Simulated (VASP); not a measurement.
# In3As (Pm-3m) in VASP: further runs, part 2 of 2

VASP 6.6.1.

### 3 Single point, PBE

INCAR

```
  PREC = Accurate
  ENCUT = 500
  EDIFF = 1E-6
  ISMEAR = -1
  SIGMA = 0.05
  LREAL = F
  LASPH = T
  NELM = 120
  ALGO = Normal
  ISIF = 2
  LWAVE = F
  LCHARG = F
  GGA = PE
  NBANDS = 30
  GGA_COMPAT = F
```

KPOINTS

```
regular mesh
0
Gamma
  6 6 6
```

POSCAR

```
In3As
1.0
    4.6950034725      0.0000000000      0.0000000000
    0.0000000000      4.6950034725      0.0000000000
    0.0000000000      0.0000000000      4.6950034725
In As
3 1
Direct
    0.5000000000      0.5000000000      0.0000000000
    0.5000000000      0.0000000000      0.5000000000
    0.0000000000      0.5000000000      0.5000000000
    0.0000000000      0.0000000000      0.0000000000
```

Potentials or basis: VASP PAW PBE potentials, release 64 (In_d, As).

Launch:

```
> cat potpaw_PBE.64/In_d/POTCAR potpaw_PBE.64/As/POTCAR > POTCAR
> mpirun -np 1 vasp_std > vasp.out
```

OUTCAR:

```text
PREC = Accurate
   ENCUT = 500
   EDIFF = 1E-6
   ISMEAR = -1
   LREAL = F
   LASPH = T
   NELM = 120
   ISIF = 2
   GGA = PE

 ion  position               nearest neighbor table
   1  0.500  0.500  0.000-   2 3.32   3 3.32   4 3.32   2 3.32   3 3.32   2 3.32   4 3.32   2 3.32
                             3 3.32   4 3.32   3 3.32   4 3.32
   2  0.500  0.000  0.500-   1 3.32   3 3.32   4 3.32   1 3.32   4 3.32   1 3.32   3 3.32   1 3.32
                             3 3.32   4 3.32   4 3.32   3 3.32
   3  0.000  0.500  0.500-   1 3.32   2 3.32   4 3.32   1 3.32   4 3.32   2 3.32   4 3.32   4 3.32
                             1 3.32   2 3.32   1 3.32   2 3.32
   4  0.000  0.000  0.000-   1 3.32   2 3.32   3 3.32   2 3.32   3 3.32   1 3.32   3 3.32   3 3.32
                             1 3.32   2 3.32   2 3.32   1 3.32

  LATTYP: Found a simple cubic cell.
 ALAT       =     4.6950034725

  Lattice vectors:

 A1 = (   4.6950034725,   0.0000000000,   0.0000000000)
 A2 = (   0.0000000000,   4.6950034725,   0.0000000000)
 A3 = (   0.0000000000,   0.0000000000,   4.6950034725)

Analysis of symmetry for initial positions (statically):
=====================================================================
 Subroutine PRICEL returns:
 Original cell was already a primitive cell.

 Routine SETGRP: Setting up the symmetry group for a
 simple cubic supercell.

 Subroutine GETGRP returns: Found 48 space group operations
 (whereof 48 operations were pure point group operations)
 out of a pool of 48 trial point group operations.

The static configuration has the point symmetry O_h .

Analysis of symmetry for dynamics (positions and initial velocities):
=====================================================================
 Subroutine PRICEL returns:
 Original cell was already a primitive cell.

 Routine SETGRP: Setting up the symmetry group for a
 simple cubic supercell.

 Subroutine GETGRP returns: Found 48 space group operations
 (whereof 48 operations were pure point group operations)
 out of a pool of 48 trial point group operations.

The dynamic configuration has the point symmetry O_h .

 Subroutine INISYM returns: Found 48 space group operations
 (whereof 48 operations are pure point group operations),
 and found     1 'primitive' translations

----------------------------------------------------------------------------------------

                                     Primitive cell

  volume of cell :     103.4922

  direct lattice vectors                    reciprocal lattice vectors
     4.695003472  0.000000000  0.000000000     0.212992388  0.000000000  0.000000000
     0.000000000  4.695003472  0.000000000     0.000000000  0.212992388  0.000000000
     0.000000000  0.000000000  4.695003472     0.000000000  0.000000000  0.212992388

  length of vectors
     4.695003472  4.695003472  4.695003472     0.212992388  0.212992388  0.212992388

  position of ions in fractional coordinates (direct lattice)
     0.500000000  0.500000000  0.000000000
     0.500000000  0.000000000  0.500000000
     0.000000000  0.500000000  0.500000000
     0.000000000  0.000000000  0.000000000

  ion indices of the primitive-cell ions
   primitive index   ion index
                 1           1
                 2           2
                 3           3
                 4           4

[... 25 lines left out ...]

 Following reciprocal coordinates:
            Coordinates               Weight
  0.000000  0.000000  0.000000      1.000000
  0.166667  0.000000  0.000000      6.000000
  0.333333  0.000000  0.000000      6.000000
  0.500000  0.000000  0.000000      3.000000
  0.166667  0.166667  0.000000     12.000000
  0.333333  0.166667  0.000000     24.000000
[... 12 lines left out ...]
  0.500000  0.500000  0.333333      6.000000
  0.500000  0.500000  0.500000      1.000000
   k-points           NKPTS =     20   k-points in BZ     NKDIM =     20   number of bands    NBANDS=     30
   number of dos      NEDOS =    301   number of ions     NIONS =      4
   total plane-waves  NPLWV =  46656
   dimension x,y,z NGX =    36 NGY =   36 NGZ =   36
   dimension x,y,z NGXF=    72 NGYF=   72 NGZF=   72
   ions per type =               3   1
   NGX,Y,Z   is equivalent  to a cutoff of  12.75, 12.75, 12.75 a.u.
   NGXF,Y,Z  is equivalent  to a cutoff of  25.49, 25.49, 25.49 a.u.
 SYSTEM =  unknown system
   PREC   = accura    normal or accurate (medium, high low for compatibility)
   ISTART =      0    job   : 0-new  1-cont  2-samecut
   ICHARG =      2    charge: 1-file 2-atom 10-const
   ISPIN  =      1    spin polarized calculation?
   LNONCOLLINEAR =      F non collinear calculations
   LSORBIT =      F    spin-orbit coupling
   LASPH  =      T    aspherical Exc in radial PAW
   ENCUT  =  500.0 eV  36.75 Ry    6.06 a.u.   8.56  8.56  8.56*2*pi/ulx,y,z
   NELM   =    120;   NELMIN=  2; NELMDL= -5     # of ELM steps
   EDIFF  = 0.1E-05   stopping-criterion for ELM
   LREAL  =      F    real-space projection
   EDIFFG = 0.1E-04   stopping-criterion for IOM
   NSW    =      0    number of steps for IOM
   IBRION =     -1    ionic relax: 0-MD 1-quasi-New 2-CG
   NFREE  =      0    steps in history (QN), initial steepest desc. (CG)
   ISIF   =      2    stress and relaxation
   ISYM   =      2    0-nonsym 1-usesym 2-fastsym
   POTIM  = 0.5000    time-step for ionic-motion
   TEBEG  =    0.0;   TEEND  =   0.0 temperature during run
   PSTRESS=    0.0 pullay stress
   NELECT =      44.0000    total number of electrons
   NUPDOWN=      -1.0000    fix difference up-down
   EMIN   =  10.00;   EMAX   =-10.00  energy-range for DOS
   EFERMI =   0.00;   METHOD = LEGACY
   ISMEAR =    -1;   SIGMA  =   0.05  broadening in eV -4-tet -1-fermi 0-gaus
   EFERMI_NEDOS =   21; number of points for ismear=-14 and -15
   IALGO  =     38    algorithm
   IMIX   =      4    mixing-type and parameters
     AMIX     =   0.40;   BMIX     =  1.00
     AMIX_MAG =   1.60;   BMIX_MAG =  1.00
  volume/ion in A,a.u.               =      25.87       174.60
  Fermi-wavevector in a.u.,A,eV,Ry     =   1.230996  2.326244 20.617588  1.515350
  Thomas-Fermi vector in A             =   2.365822
   LORBIT       =      0    0 simple, 1 ext, 2 COOP (PROOUT), +10 PAW based schemes
   GGA     = PE    functional components
   LHFCALC =     F    Hartree Fock is set to
   AEXX    =    0.0000 exact exchange contribution
   IVDW    =     0    specifies the selected vdW correction
   LEPSILON=     F    determine dielectric tensor
   LRPA    =     F    only Hartree local field effects (RPA)
 non-spin polarized calculation
  energy-cutoff  :      500.00
  volume of cell :      103.49
 maximum number of plane-waves:      2666
 NGX is ok and might be reduce to    36

 number of electron      44.0000001 magnetization

 Free energy of the ion-electron system (eV)
  ---------------------------------------------------
  ext. energy  EPLUGINS =         0.00000000
  ---------------------------------------------------
  free energy    TOTEN  =       -12.05686864 eV

  energy without entropy =      -12.04186027  energy(sigma->0) =      -12.04936446

 E-fermi :   6.4419     XC(G=0): -10.0717

 val. band max:        6.4371832200   @ k =   0.1667   0.1667   0.1667
 cond. band min:       6.4583256847   @ k =   0.5000   0.0000   0.0000
 fundamental gap:      0.0211424647
 Fermi energy:         6.4418647759

 k-point     1 :       0.0000    0.0000    0.0000
  band No.  band energies     occupation
      1      -8.1977      2.00000
      2      -8.1859      2.00000
      3      -8.1859      2.00000
      4      -8.1859      2.00000
      5      -8.0170      2.00000
      6      -8.0170      2.00000
[... 649 lines left out ...]
     29      15.4771      0.00000
     30      15.4772      0.00000

------------------------ aborting loop because EDIFF is reached ----------------------------------------

  FORCE on cell =-STRESS in cart. coord.  units (eV):
  Direction    XX          YY          ZZ          XY          YZ          ZX
  --------------------------------------------------------------------------------------
  -------------------------------------------------------------------------------------
  Total       -0.0268604     -0.0268604     -0.0268604      0.0000000      0.0000000     -0.0000000
  in kB       -0.4158288     -0.4158288     -0.4158288      0.0000000      0.0000000     -0.0000000
  external PRESSURE =      -0.4158288 kB  Pullay stress =       0.0000000 kB

 VOLUME and BASIS-vectors are now :
 -----------------------------------------------------------------------------
  energy-cutoff  :      500.00
  volume of cell :      103.49
      direct lattice vectors                 reciprocal lattice vectors
     4.695003472  0.000000000  0.000000000     0.212992388  0.000000000  0.000000000
     0.000000000  4.695003472  0.000000000     0.000000000  0.212992388  0.000000000
     0.000000000  0.000000000  4.695003472     0.000000000  0.000000000  0.212992388

 POSITION                                       TOTAL-FORCE (eV/Angst)
 -----------------------------------------------------------------------------------
      2.34750      2.34750      0.00000         0.000000      0.000000      0.000000
      2.34750      0.00000      2.34750         0.000000      0.000000      0.000000
      0.00000      2.34750      2.34750         0.000000      0.000000      0.000000
      0.00000      0.00000      0.00000         0.000000      0.000000      0.000000
 -----------------------------------------------------------------------------------
    total drift:                                0.000000      0.000000      0.000000

  FREE ENERGIE OF THE ION-ELECTRON SYSTEM (eV)
  ---------------------------------------------------
  free  energy   TOTEN  =       -12.0568686415 eV

  energy  without entropy=      -12.0418602706  energy(sigma->0) =      -12.04936446
```

Wall time 52 s (1 thread of Intel Xeon 8481C, shared host); peak memory 0.22 GiB.

What came out:

```
Free energy            : -12.0569 eV
Pressure               : 0.0 GPa
Band gap on the k mesh : zero (bands 22 and 23 overlap by 3.75 eV)
```

Caveat: spin-orbit coupling is left out, which moves the levels of the heavy elements.

The gap in the log of VASP goes by the Fermi energy; the results here count the filled bands.